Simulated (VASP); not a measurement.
A run of VASP 6.6.1 is set up as follows.

Contents of INCAR:

```
  ALGO = Fast
  DIPOL = 0.5 0.5 0.301
  EDIFF = 1E-6
  ENCUT = 520
  IDIPOL = 3
  ISIF = 2
  ISMEAR = 0
  LASPH = True
  LCHARG = False
  LDIPOL = True
  LREAL = False
  LWAVE = False
  NBANDS = 38
  NELM = 100
  PREC = Accurate
  SIGMA = 0.1
```

The input KPOINTS:

```
k-points
0
Gamma
  6 3 1
```

Contents of POSCAR:

```
HC6
1.0
    4.8889075235      0.0000000000      0.0000000000
   -1.2222268809      8.7842777898      0.0000000000
    0.0000000000      0.0000000000     22.7472999250
C H
12 2
Direct
    0.0193593843      0.0774375370      0.1758450459
    0.5193593842      0.0774375370      0.1758450459
    0.2741992303      0.0967969212      0.2059521363
    0.7741992303      0.0967969212      0.2059521363
    0.2838789224      0.1355156897      0.2661663168
    0.7838789224      0.1355156897      0.2661663168
    0.0386178296      0.1544718076      0.2954947895
    0.5386178296      0.1544718076      0.2954947895
    0.0488209147      0.1952857701      0.3583563417
    0.5488209147      0.1952857701      0.3583563417
    0.3031079910      0.2124325380      0.3845423393
    0.8031079910      0.2124325380      0.3845423393
    0.0488209147      0.1287047909      0.4183925106
    0.0488209147      0.2618667493      0.4183925106
```

Potentials or basis: VASP PAW LDA potentials, release 64 (C, H).

The run is started by

```bash
$ cat potpaw_LDA.64/C/POTCAR potpaw_LDA.64/H/POTCAR > POTCAR
$ mpirun -np 1 vasp_std > vasp.out
```

**Question.** Estimate the largest force.

**Answer.** 8.339 eV/Å.

**Question.** Estimate the band gap on the k mesh.

**Answer.** Zero (bands 25 and 26 overlap by 0.04 eV).

Forces on the atoms (eV/Å):
```
C    0.016  0.487  2.127
C   -0.003  0.546  2.069
C   -0.007 -0.862 -3.516
C   -0.007 -0.930 -3.572
C   -0.127  0.226  1.060
C    0.142  0.279  1.089
C    0.002  0.297 -0.009
C    0.008  0.348  0.909
C   -0.012 -1.738 -8.156
C    0.137 -0.445 -1.286
C   -1.873 -0.376  3.067
C    1.974  0.651  2.881
H    1.366  0.372  0.878
H   -1.617  1.145  2.459
```

Timing: the LDA single point behind this (14 atoms in its input) needed 20 min (wall time) on one MPI rank of virtual AMD Turin. The host was shared with other jobs, which can slow a run.
